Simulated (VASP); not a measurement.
**SrB: relaxation of cell and atoms with PBE**

The system is SrB.

```xyz
2
Lattice="2.9116 -2.3843 0.0000 2.9116 2.3843 0.0000 -0.9033 0.0000 3.4537" Properties=species:S:1:pos:R:3 pbc="T T T"
Sr    2.9116    0.0000    0.0000
B    -0.4516    0.0000    1.7269
```

| Quantity | Value |
| --- | --- |
| Program | VASP 6.6.1 |
| Task | relaxation of cell and atoms |
| Functional | PBE |
| Potentials or basis | VASP PAW PBE potentials, release 64 (Sr_sv, B) |
| Cutoff | 500 eV |
| k mesh | 6 × 6 × 6 |
| Occupations | gaussian, width 0.1 eV |
| Spin | no spin polarisation |
| Dipole correction | no |
| Further INCAR settings | ALGO = Normal; EDIFF = 1e-07; IBRION = 2; EDIFFG = -0.04; NSW = 90; ISIF = 3 |

```json
{
 "Relaxed volume": "21.69 Å³/atom",
 "Relaxed cell": "a = 3.514 Å, b = 3.514 Å, c = 3.514 Å, α = 90.10°, β = 90.10°, γ = 89.70°",
 "Space group after relaxing (to 0.1 Å)": "Pm-3m (No. 221)",
 "Energy gained by relaxing": "138.3 meV/atom",
 "Ionic steps": "13",
 "Pressure after relaxing": "0.0 GPa",
 "Band gap on the k mesh": "zero (an odd number of electrons rules out a gap without spin polarisation)"
}
```

Stress tensor (GPa, compression positive):
```
-0.16  0.00  0.06
 0.00  0.21  0.00
 0.06  0.00  0.03
```

Step by step:
```csv
step,energy change (eV),largest force (eV/Å),pressure (GPa),volume (Å³)
1,0.0000,0.0000,-0.88,47.95
2,-0.0453,0.0000,-0.65,47.02
3,-0.1792,0.0000,0.33,44.02
4,0.0573,0.0000,9.13,37.12
5,-0.2183,0.0000,1.27,42.60
6,-0.2255,0.0000,2.49,41.22
7,-0.2415,0.0000,1.60,41.80
8,-0.2416,0.0000,1.64,41.76
9,-0.2598,0.0000,0.66,42.69
10,-0.2696,0.0000,-1.06,44.55
11,-0.2703,0.0000,-0.73,44.17
12,-0.2748,0.0000,-0.37,43.79
13,-0.2765,0.0000,0.03,43.38
```

Final structure:
```cif
data_structure
_symmetry_space_group_name_H-M 'P 1'
_symmetry_Int_Tables_number 1
_cell_length_a 3.5136
_cell_length_b 3.5136
_cell_length_c 3.5136
_cell_angle_alpha 90.105
_cell_angle_beta 90.105
_cell_angle_gamma 89.699
_cell_volume 43.38
loop_
_atom_site_label
_atom_site_type_symbol
_atom_site_fract_x
_atom_site_fract_y
_atom_site_fract_z
_atom_site_occupancy
Sr1 Sr 0.50000 0.50000 0.00000 1
B1 B 0.00000 0.00000 0.50000 1
```

Levels at points of the mesh, in eV from the Fermi level:
```tsv
k point	band 3	band 4	band 5	band 6	band 7	band 8	band 9	band 10
(0.00, 0.00, 0.00)	-16.74	-16.74	-7.29	1.46	1.46	2.04	2.05	2.05
(0.50, 0.00, 0.00)	-16.67	-16.67	-5.27	-2.84	1.12	1.13	2.51	7.30
(0.50, 0.50, 0.00)	-17.33	-16.61	-5.47	-0.56	-0.53	1.88	2.67	4.88
(0.00, 0.00, 0.50)	-16.67	-16.67	-5.27	-2.84	1.10	1.15	2.51	7.30
(0.50, 0.00, 0.50)	-17.33	-16.61	-5.47	-0.55	-0.54	1.88	2.67	4.89
(0.50, 0.50, 0.50)	-17.21	-17.21	-3.79	-2.00	-1.99	-1.98	7.37	7.43
```

Run time: 3.3 min on 1 thread of Intel(R) Xeon(R) Platinum 8375C CPU @ 2.90GHz (Ice Lake) (shared host), peak memory 0.2 GiB.

Caveat: an odd number of electrons without spin polarisation forces a metal; a magnetic or distorted state may lie lower.
